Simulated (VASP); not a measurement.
# Al2Au (Fm-3m) in VASP: a series of runs

Runs on Al2Au. Level: LDA. Tasks: single point, relaxation of cell and atoms.

Program: VASP 6.6.1. These are calculated values, not measurements. Logs are shortened: lines on timing, memory, paths and dates and some standing lists are left out, and cuts for length are marked.

### Step 1. The cell of the first run

Symmetry: Fm-3m, No. 225, cubic system. The conventional cell has a = 5.952 Å, b = 5.952 Å, c = 5.952 Å, α = 90.00°, β = 90.00°, γ = 90.00°. Al (site symmetry -43m) has 4 Au at 2.58 Å and 6 Al at 2.98 Å within 3.4 Å. Within 3.4 Å of Au (site symmetry m-3m) lie 8 Al at 2.58 Å.

### Step 2. Single point, LDA

Contents of INCAR:

```
PREC = Accurate ; ENCUT = 500
EDIFF = 1E-6 ; ISMEAR = -1
SIGMA = 0.1 ; LREAL = F
LASPH = T ; NELM = 120
ALGO = Normal ; ISIF = 2
LWAVE = F ; LCHARG = F
NBANDS = 16 ; GGA_COMPAT = F
```

Contents of KPOINTS:

```
Automatic mesh
0
Gamma
  10 10 10
```

Contents of POSCAR:

```
Al2Au
1.0
    0.0000000000      2.9761961947      2.9761961947
    2.9761961947      0.0000000000      2.9761961947
    2.9761961947      2.9761961947      0.0000000000
Al Au
2 1
Direct
    0.2500000000      0.2500000000      0.2500000000
    0.7500000000      0.7500000000      0.7500000000
    0.0000000000      0.0000000000      0.0000000000
```

Potentials or basis: VASP PAW LDA potentials, release 64 (Al, Au).

Started as:

```
$ cat potpaw_LDA.64/Al/POTCAR potpaw_LDA.64/Au/POTCAR > POTCAR
$ mpirun -np 1 vasp_std > vasp.out
```

OUTCAR:

```text
PREC = Accurate
   ENCUT = 500
   EDIFF = 1E-6
   ISMEAR = -1
   LREAL = F
   LASPH = T
   NELM = 120
   ISIF = 2

 ion  position               nearest neighbor table
   1  0.250  0.250  0.250-   3 2.58   3 2.58   3 2.58   3 2.58   2 2.98   2 2.98   2 2.98   2 2.98
                             2 2.98   2 2.98
   2  0.750  0.750  0.750-   3 2.58   3 2.58   3 2.58   3 2.58   1 2.98   1 2.98   1 2.98   1 2.98
                             1 2.98   1 2.98
   3  0.000  0.000  0.000-   2 2.58   2 2.58   2 2.58   1 2.58   2 2.58   1 2.58   1 2.58   1 2.58

  LATTYP: Found a face centered cubic cell.
 ALAT       =     5.9523923894

  Lattice vectors:

 A1 = (   0.0000000000,   2.9761961947,   2.9761961947)
 A2 = (   2.9761961947,   0.0000000000,   2.9761961947)
 A3 = (   2.9761961947,   2.9761961947,   0.0000000000)

Analysis of symmetry for initial positions (statically):
=====================================================================
 Subroutine PRICEL returns:
 Original cell was already a primitive cell.

 Routine SETGRP: Setting up the symmetry group for a
 face centered cubic supercell.

 Subroutine GETGRP returns: Found 48 space group operations
 (whereof 48 operations were pure point group operations)
 out of a pool of 48 trial point group operations.

The static configuration has the point symmetry O_h .

Analysis of symmetry for dynamics (positions and initial velocities):
=====================================================================
 Subroutine PRICEL returns:
 Original cell was already a primitive cell.

 Routine SETGRP: Setting up the symmetry group for a
 face centered cubic supercell.

 Subroutine GETGRP returns: Found 48 space group operations
 (whereof 48 operations were pure point group operations)
 out of a pool of 48 trial point group operations.

The dynamic configuration has the point symmetry O_h .

 Subroutine INISYM returns: Found 48 space group operations
 (whereof 48 operations are pure point group operations),
 and found     1 'primitive' translations

----------------------------------------------------------------------------------------

                                     Primitive cell

  volume of cell :      52.7248

  direct lattice vectors                    reciprocal lattice vectors
     0.000000000  2.976196195  2.976196195    -0.167999677  0.167999677  0.167999677
     2.976196195  0.000000000  2.976196195     0.167999677 -0.167999677  0.167999677
[... 81 lines left out ...]
   ISPIN  =      1    spin polarized calculation?
   LNONCOLLINEAR =      F non collinear calculations
   LSORBIT =      F    spin-orbit coupling
   LASPH  =      T    aspherical Exc in radial PAW
   ENCUT  =  500.0 eV  36.75 Ry    6.06 a.u.   7.67  7.67  7.67*2*pi/ulx,y,z
   NELM   =    120;   NELMIN=  2; NELMDL= -5     # of ELM steps
   EDIFF  = 0.1E-05   stopping-criterion for ELM
   LREAL  =      F    real-space projection
   EDIFFG = 0.1E-04   stopping-criterion for IOM
   NSW    =      0    number of steps for IOM
   IBRION =     -1    ionic relax: 0-MD 1-quasi-New 2-CG
   NFREE  =      0    steps in history (QN), initial steepest desc. (CG)
   ISIF   =      2    stress and relaxation
   ISYM   =      2    0-nonsym 1-usesym 2-fastsym
   POTIM  = 0.5000    time-step for ionic-motion
   TEBEG  =    0.0;   TEEND  =   0.0 temperature during run
   PSTRESS=    0.0 pullay stress
   NELECT =      17.0000    total number of electrons
   NUPDOWN=      -1.0000    fix difference up-down
   EMIN   =  10.00;   EMAX   =-10.00  energy-range for DOS
   EFERMI =   0.00;   METHOD = LEGACY
   ISMEAR =    -1;   SIGMA  =   0.10  broadening in eV -4-tet -1-fermi 0-gaus
   EFERMI_NEDOS =   21; number of points for ismear=-14 and -15
   IALGO  =     38    algorithm
   IMIX   =      4    mixing-type and parameters
     AMIX     =   0.40;   BMIX     =  1.00
     AMIX_MAG =   1.60;   BMIX_MAG =  1.00
  volume/ion in A,a.u.               =      17.57       118.60
  Fermi-wavevector in a.u.,A,eV,Ry     =   1.122586  2.121380 17.146050  1.260199
  Thomas-Fermi vector in A             =   2.259247
   LORBIT       =      0    0 simple, 1 ext, 2 COOP (PROOUT), +10 PAW based schemes
   GGA     = CA    functional components
   LHFCALC =     F    Hartree Fock is set to
   AEXX    =    0.0000 exact exchange contribution
   IVDW    =     0    specifies the selected vdW correction
   LEPSILON=     F    determine dielectric tensor
   LRPA    =     F    only Hartree local field effects (RPA)
 non-spin polarized calculation
  energy-cutoff  :      500.00
  volume of cell :       52.72
 maximum number of plane-waves:      1363
   NGX = 15   NGY = 15   NGZ = 15

 number of electron      17.0000000 magnetization

 Free energy of the ion-electron system (eV)
  ---------------------------------------------------
  ext. energy  EPLUGINS =         0.00000000
  ---------------------------------------------------
  free energy    TOTEN  =       -14.30360398 eV

  energy without entropy =      -14.27592033  energy(sigma->0) =      -14.28976216

 E-fermi :   7.8674     XC(G=0): -10.8197

 val. band max:        7.8263149226   @ k =  -0.2000   0.1000   0.0000
 cond. band min:       7.8979601415   @ k =   0.5000   0.1000   0.0000
 fundamental gap:      0.0716452189
 Fermi energy:         7.8674359113

 k-point     1 :       0.0000    0.0000    0.0000
  band No.  band energies     occupation
      1      -2.8443      2.00000
      2       1.1170      2.00000
      3       1.1170      2.00000
      4       1.1170      2.00000
      5       2.1091      2.00000
      6       2.1091      2.00000
[... 433 lines left out ...]
      3       1.5207      2.00000
      4       1.6895      2.00000
      5       1.8961      2.00000
      6       2.3455      2.00000
[... 8 lines left out ...]
     15      16.9626      0.00000
     16      18.5105      0.00000

 [... further k-points ...]
[... 5 lines left out ...]
  --------------------------------------------------------------------------------------
  -------------------------------------------------------------------------------------
  Total        0.1673825      0.1673825      0.1673825      0.0000000      0.0000000     -0.0000000
  in kB        5.0863460      5.0863460      5.0863460      0.0000000      0.0000000     -0.0000000
  external PRESSURE =       5.0863460 kB  Pullay stress =       0.0000000 kB

 VOLUME and BASIS-vectors are now :
 -----------------------------------------------------------------------------
  energy-cutoff  :      500.00
  volume of cell :       52.72
      direct lattice vectors                 reciprocal lattice vectors
     0.000000000  2.976196195  2.976196195    -0.167999677  0.167999677  0.167999677
     2.976196195  0.000000000  2.976196195     0.167999677 -0.167999677  0.167999677
     2.976196195  2.976196195  0.000000000     0.167999677  0.167999677 -0.167999677

 POSITION                                       TOTAL-FORCE (eV/Angst)
 -----------------------------------------------------------------------------------
      1.48810      1.48810      1.48810         0.000000      0.000000      0.000000
      4.46429      4.46429      4.46429        -0.000000     -0.000000     -0.000000
      0.00000      0.00000      0.00000        -0.000000      0.000000     -0.000000
 -----------------------------------------------------------------------------------
    total drift:                                0.000000     -0.000000      0.000000

  FREE ENERGIE OF THE ION-ELECTRON SYSTEM (eV)
  ---------------------------------------------------
  free  energy   TOTEN  =       -14.3036039795 eV

  energy  without entropy=      -14.2759203328  energy(sigma->0) =      -14.28976216
```

stdout:

```text
POSCAR found type information on POSCAR AlAu
 POSCAR found :  2 types and       3 ions
 scaLAPACK will be used
 LDA part: xc-table for (Slater(with rela. corr.)+CA(PZ))
 , standard interpolation
 POSCAR, INCAR and KPOINTS ok, starting setup
 FFT: planning ... GRIDC
 FFT: planning ... GRID_SOFT
 FFT: planning ... GRID
 WAVECAR not read
 entering main loop
```

Wall time 19 s (1 thread of Intel Xeon 8481C, shared host); peak memory 0.17 GiB.

Results:

```
Free energy            : -14.3036 eV
Pressure               : 0.5 GPa
Band gap on the k mesh : zero (an odd number of electrons rules out a gap without spin polarisation)
```

Levels at points of the mesh, in eV from the Fermi level:
```tsv
k point	band 7	band 8	band 9	band 10	band 11	band 12
(0.00, 0.00, 0.00)	2.29	2.97	2.97	2.97	4.03	4.03
(0.50, 0.00, 0.00)	-5.56	0.36	0.36	3.28	3.73	3.91
(0.50, 0.50, 0.00)	-5.11	-2.14	-2.14	1.37	2.11	7.70
```

Caveat: spin-orbit coupling is left out, which moves the levels of the heavy elements.

### Step 3. Relaxation of cell and atoms, LDA

This run uses another cell than the first one, of 18.00 Å³/atom.

Contents of INCAR:

```
ALGO = Normal
EDIFF = 1E-7
EDIFFG = -0.002
ENCUT = 500
GGA = CA
GGA_COMPAT = False
IBRION = 2
ISIF = 3
ISMEAR = -1
LASPH = True
LCHARG = False
LREAL = False
LWAVE = False
NELM = 120
NELMIN = 4
NSW = 100
PREC = Accurate
SIGMA = 0.1
```

Contents of KPOINTS:

```
k-points
0
Gamma
  10 10 10
```

Contents of POSCAR:

```
Al2Au
1.0
    0.0000000000      3.0000000000      3.0000000000
    3.0000000000      0.0000000000      3.0000000000
    3.0000000000      3.0000000000      0.0000000000
Al Au
2 1
Direct
    0.2500000000      0.2500000000      0.2500000000
    0.7500000000      0.7500000000      0.7500000000
    0.0000000000      0.0000000000      0.0000000000
```

Potentials or basis: VASP PAW LDA potentials, release 64 (Al, Au).

Started as:

```
$ cat potpaw_LDA.64/Al/POTCAR potpaw_LDA.64/Au/POTCAR > POTCAR
$ mpirun -np 1 vasp_std > vasp.out
```

Run time: 34 s. Hardware: 1 thread of Intel Xeon (Emerald Rapids), shared host; peak memory 0.18 GiB.

The run converged. Its results:

- Free energy: -14.3043 eV
- Relaxed volume: 17.65 Å³/atom
- Relaxed cell: a = 4.215 Å, b = 4.215 Å, c = 4.215 Å, α = 60.00°, β = 60.00°, γ = 60.00°
- Space group after relaxing (to 0.1 Å): Fm-3m (No. 225)
- Energy gained by relaxing: 2.6 meV/atom
- Ionic steps: 3
- Pressure after relaxing: 0.0 GPa
- Band gap on the k mesh: zero (an odd number of electrons rules out a gap without spin polarisation)

The path:
```csv
step,energy change (eV),largest force (eV/Å),pressure (GPa),volume (Å³)
1,0.0000,0.0000,-2.28,54.00
2,-0.0014,0.0000,2.22,52.02
3,-0.0077,0.0000,-0.01,52.94
```

Final structure:
```xyz
3
Lattice="0.0000 2.9803 2.9803 2.9803 0.0000 2.9803 2.9803 2.9803 0.0000" Properties=species:S:1:pos:R:3 pbc="T T T"
Al    1.4902    1.4902    1.4902
Al    4.4705    4.4705    4.4705
Au    0.0000    0.0000    0.0000
```

Levels at points of the mesh, in eV from the Fermi level:
```tsv
k point	band 5	band 6	band 7	band 8	band 9	band 10	band 11	band 12
(0.00, 0.00, 0.00)	-5.74	-5.74	2.26	2.96	2.96	2.96	4.01	4.01
(0.50, 0.00, 0.00)	-5.62	-5.62	-5.55	0.36	0.36	3.27	3.69	3.90
(0.50, 0.50, 0.00)	-5.90	-5.42	-5.10	-2.14	-2.14	1.35	2.11	7.70
```

Caveat: spin-orbit coupling is left out, which moves the levels of the heavy elements. LDA usually gives volumes a few per cent too small.

The gap in the log of VASP goes by the Fermi energy; the results here count the filled bands.